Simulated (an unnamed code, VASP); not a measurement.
**RbCl: VASP beside the unnamed code**

INCAR

```
PREC = Accurate
ENCUT = 500
EDIFF = 1E-6
ISMEAR = -1
SIGMA = 0.02
LREAL = False
LASPH = True
NELM = 120
ALGO = Normal
ISIF = 2
LWAVE = False
LCHARG = False
GGA = PE
NBANDS = 15
GGA_COMPAT = False
```

KPOINTS

```
regular mesh
0
Gamma
  6 6 6
```

POSCAR

```
RbCl
1.0
   -0.0220387521      3.2837740701      3.2837740701
    3.2837740701     -0.0220387521      3.2837740701
    3.2837740701      3.2837740701     -0.0220387521
Rb Cl
1 1
Direct
    0.0000000000      0.0000000000      0.0000000000
    0.5000000000      0.5000000000      0.5000000000
```

Input for the unnamed code:

```yaml
crystal:
  lattice:
    - [-0.0220387521, 3.2837740701, 3.2837740701]
    - [3.2837740701, -0.0220387521, 3.2837740701]
    - [3.2837740701, 3.2837740701, -0.0220387521]
  atoms:
    - { symbol: Rb, position: [0.0, 0.0, 0.0] }
    - { symbol: Cl, position: [0.5, 0.5, 0.5] }
kpoints:
  mp_grid: { grid: [6, 6, 6] }
  band_path:
    path:
      - [0.0, 0.0, 0.0]
      - [0.5, 0.0, 0.5]
      - [0.625, 0.25, 0.625]
      - [0.375, 0.375, 0.75]
      - [0.5, 0.5, 0.5]
      - [0.5, 0.25, 0.75]
    npoints: 1
hamiltonian:
  xc: pbe
scf:
  occupations: { method: fermi_dirac, width: 0.02 }
  n_extra_bands: 4
output:
  forces: true
  stress: true
  eigenvalues: true
  write_density: true
  write_potential: true
  elf: true
  volumetric_format: npy
```

Change from the starting cell: shear_111 strain -1.0%.

Alike in both runs: task single point; functional PBE; k mesh 6 × 6 × 6; occupations fermi-dirac, width 0.02 eV; no spin polarisation.

|  | VASP | unnamed code |
| --- | --- | --- |
| version | VASP 6.6.1 | unnamed code |
| potentials or method | VASP PAW PBE potentials, release 64 (Rb_sv, Cl) | plane waves, PAW |
| plane-wave cutoff (eV) | 500 | 420 |
| valence electrons in the cell | 16 | 16 |

|  | VASP | unnamed code | unnamed code less VASP |
| --- | --- | --- | --- |
| gap on the k mesh at the Fermi level (eV) | 4.98 | 4.98 | +0.003 |
| pressure (GPa) | 0.8 | 0.8 | 0.00 |

With one functional, cell and mesh, what is left measures potentials, basis and numerics.

Cost of the runs:

|  | VASP | unnamed code |
| --- | --- | --- |
| wall time | not given | 1.3 s |
| run on | 1 core | 2 threads |
| processor | Intel Xeon Platinum 8259CL (Skylake/Cascade Lake) | AMD EPYC 7R13 (Zen 3) |
| launch command | `mpirun -np 1 vasp_std > vasp.out` | `dft run input.yaml --threads 2 --pin off --max-ram 2211MiB --backend cpu --events-out ev --progress --plain --runs-dir out` |

Each time is that of a single run on a host shared with other jobs, which can slow it. A run may also have computed things that aren't shown. The unnamed code was a development build. These times show the scale of the cost.
